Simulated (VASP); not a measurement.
Here is a VASP 6.6.1 calculation.

File INCAR:

```
SYSTEM = Zr
PREC = Accurate
ENCUT = 500
EDIFF = 1E-6
ISMEAR = -1
SIGMA = 0.1
LREAL = .False.
LASPH = .True.
NELM = 200
ALGO = Normal
ISIF = 2
LWAVE = .False.
LCHARG = .False.
MAGMOM = 0 0 0
LORBIT = 11
LSORBIT = .True.
GGA_COMPAT = .False.
LORBMOM = .True.
LMAXMIX = 4
GGA = CA
NBANDS = 23
```

Contents of KPOINTS:

```
regular mesh
0
Gamma
  11 11 11
  0 0 0
```

The input POSCAR:

```
Zr
1.0
    2.8316694853      0.0000000000      0.0000000000
    0.0000000000      2.8316694853      0.0000000000
    0.0000000000      0.0000000000      2.8316694853
Zr
1
Direct
    0.0000000000      0.0000000000      0.0000000000
```

Potentials or basis: VASP PAW LDA potentials, release 64 (Zr_sv).

The run is started by

```console
$ cat potpaw_LDA.64/Zr_sv/POTCAR > POTCAR
$ mpirun -np 1 vasp_ncl > vasp.out
```

**Question.** Estimate the net moment.

**Answer.** 0.00 μB per cell.

**Question.** Estimate the pressure.

**Answer.** 0.1 GPa.

Moments on the atoms (μB; x, y, z):
```
Zr  0.00 0.00 0.00
```

The LDA single point with spin-orbit coupling behind this took 50 s of wall time on one MPI rank of Intel Xeon 8481C. The host was shared with other jobs.
